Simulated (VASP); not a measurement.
Cr: single point with LDA

Cr:

```
CELL_PARAMETERS angstrom
0.00000 2.47138 2.47138
2.47138 0.00000 2.47138
2.47138 2.47138 0.00000
ATOMIC_POSITIONS crystal
Cr 0.12500 0.12500 0.12500
Cr 0.87500 0.87500 0.87500
```

This isn't the form of Cr at room conditions, which is bcc.

```yaml
Program: VASP 6.6.1
Task: single point
Functional: LDA
Potentials_or_basis: VASP PAW LDA potentials, release 64 (Cr_pv)
Cutoff: 520 eV
k_mesh: 18 × 18 × 18
Occupations: fermi-dirac, width 0.1 eV
Spin: no spin polarisation
Dipole_correction: no
Further_INCAR_settings: ALGO = Normal; EDIFF = 1e-06; NBANDS = 19
```

```json
{
  "Pressure": "0.7 GPa",
  "Band gap on the k mesh": "zero (bands 12 and 13 overlap by 0.56 eV)"
}
```

Levels at points of the mesh, in eV from the Fermi level:
```tsv
k point	band 9	band 10	band 11	band 12	band 13	band 14	band 15	band 16
(0.00, 0.00, 0.00)	-1.87	-1.18	-1.18	-1.18	1.13	1.13	1.13	3.42
(0.50, 0.00, 0.00)	-1.75	-1.75	-1.26	-1.26	0.11	1.96	1.96	3.03
(0.50, 0.50, 0.00)	-1.16	-1.16	0.09	0.09	0.70	0.70	3.29	3.29
```

Run time: 120 s on 1 thread of Intel Xeon 8259CL (shared host), peak memory 0.21 GiB.

Caveat: the run has no spin polarisation. Spin polarisation is off, so any magnetic state and its effect on volume and gap are missing.
